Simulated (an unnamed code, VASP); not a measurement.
**Two plane-wave programs on Bi2Se3**

```xyz
10
Lattice="4.1436 0.0000 0.0000 -2.0718 3.5885 0.0000 0.0000 0.0000 31.4820" Properties=species:S:1:pos:R:3 pbc="T T T"
Se    0.0000    0.0000    7.4941
Se    2.0718    1.1962   10.9929
Se    0.0000    2.3923   14.4900
Se    2.0718    1.1962   16.9921
Se    0.0000    2.3923   20.4892
Se    0.0000    0.0000   23.9879
Bi    0.0000    2.3923    9.0630
Bi    0.0000    0.0000   12.9157
Bi    0.0000    0.0000   18.5664
Bi    2.0718    1.1962   22.4191
```

Alike in both runs: task single point; functional PBE; dispersion D3(BJ); k mesh 9 × 9 × 1; occupations gaussian, width 0.05 eV; no spin polarisation.

```csv
,VASP,unnamed code
version,VASP 6.6.1,unnamed code
potentials or method,"VASP PAW PBE potentials, release 64 (Se, Bi_d)","scalar-relativistic, plane waves, PAW"
plane-wave cutoff (eV),520,420
valence electrons in the cell,96,156
```

The unnamed code gave:

* gap on the k mesh at the Fermi level (eV): 0.51
* least direct gap on the mesh (eV): 0.51
* rms of the force components (eV/Å): 0.000

Task: What did VASP give for the same quantities?

Result: gap on the k mesh at the Fermi level (eV): 0.51; least direct gap on the mesh (eV): 0.51; rms of the force components (eV/Å): 0.005.

VASP's potentials hold 96 valence electrons a cell and the unnamed code's 156, so a difference there can come from the potentials and not from the codes.

Spin-orbit coupling is off throughout.

How long it took:

- unnamed code: 22 s of wall time on 8 threads of an Intel Xeon 6975P-C (Granite Rapids), started by `dft run input.yaml --threads 8 --pin off --max-ram 14336MiB --backend cpu --events-out ev --progress --plain --runs-dir out`.

Each run was timed once on a host shared with other jobs, which can slow it. A run may also have computed things that aren't shown. The unnamed code was a development build.
